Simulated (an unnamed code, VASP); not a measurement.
InSb: VASP beside the unnamed code

INCAR

```
ALGO = Normal
EDIFF = 1E-6
ENCUT = 520
GGA = PE
ISIF = 2
ISMEAR = 0
IVDW = 12
LASPH = T
LCHARG = T
LELF = T
LREAL = F
LVHAR = T
LWAVE = F
NBANDS = 16
NELM = 80
PREC = Accurate
SIGMA = 0.15
```

The input KPOINTS:

```
k-points
0
Gamma
  14 14 14
```

Contents of POSCAR:

```
InSb
1.0
    3.8596743991      0.4640664234      0.4640664234
    0.4640664234      3.8596743991      0.4640664234
    0.4640664234      0.4640664234      3.8596743991
In Sb
1 1
Direct
    0.0000000000      0.0000000000      0.0000000000
    0.5000000000      0.5000000000      0.5000000000
```

Input for the unnamed code:

```yaml
crystal:
  lattice:
    - [3.8596743991, 0.4640664234, 0.4640664234]
    - [0.4640664234, 3.8596743991, 0.4640664234]
    - [0.4640664234, 0.4640664234, 3.8596743991]
  atoms:
    - { symbol: In, position: [0.0, 0.0, 0.0] }
    - { symbol: Sb, position: [0.5, 0.5, 0.5] }
basis:
  ecutwfc: 420
kpoints:
  mp_grid: { grid: [14, 14, 14] }
hamiltonian:
  xc: pbe
  dispersion: d3bj
scf:
  occupations: { method: gaussian, width: 0.15 }
output:
  forces: true
  stress: true
  eigenvalues: true
```

Alike in both runs: task single point; functional PBE; dispersion D3(BJ); k mesh 14 × 14 × 14; occupations gaussian, width 0.15 eV; no spin polarisation.

|  | VASP | unnamed code |
| --- | --- | --- |
| version | VASP 6.6.1 | unnamed code |
| potentials or method | VASP PAW PBE potentials, release 64 (In_d, Sb) | scalar-relativistic, plane waves, PAW |
| plane-wave cutoff (eV) | 520 | 420 |
| valence electrons in the cell | 18 | 28 |

```tsv
	VASP	unnamed code	unnamed code less VASP
gap on the k mesh at the Fermi level (eV)	none	none	-
pressure (GPa)	-0.5	-0.5	+0.04
traceless stress, the component that is largest in VASP (GPa)	0.83	0.84	+0.008
```

A gap of «none» marks a metal or a gap that the smearing closes. VASP's potentials hold 18 valence electrons a cell and the unnamed code's 28, so a difference there can come from the potentials and not from the codes.

Neither program's run includes spin-orbit coupling.

How long it took:

|  | VASP | unnamed code |
| --- | --- | --- |
| wall time | not given | 13 s |
| run on | 1 core | 1 thread |
| processor | Intel Xeon Platinum 8559C (Emerald Rapids) | Intel Xeon at 2.7 GHz |
| launch command | `mpirun -np 1 vasp_std > vasp.out` | `dft run input.yaml --threads 1 --pin off --max-ram 2560MiB --backend cpu --events-out ev --progress --plain --runs-dir out` |

Each run was timed once on a shared host, so it is rough. A run may also have computed things that aren't shown. The unnamed code was a development build. These times show the scale of the cost.
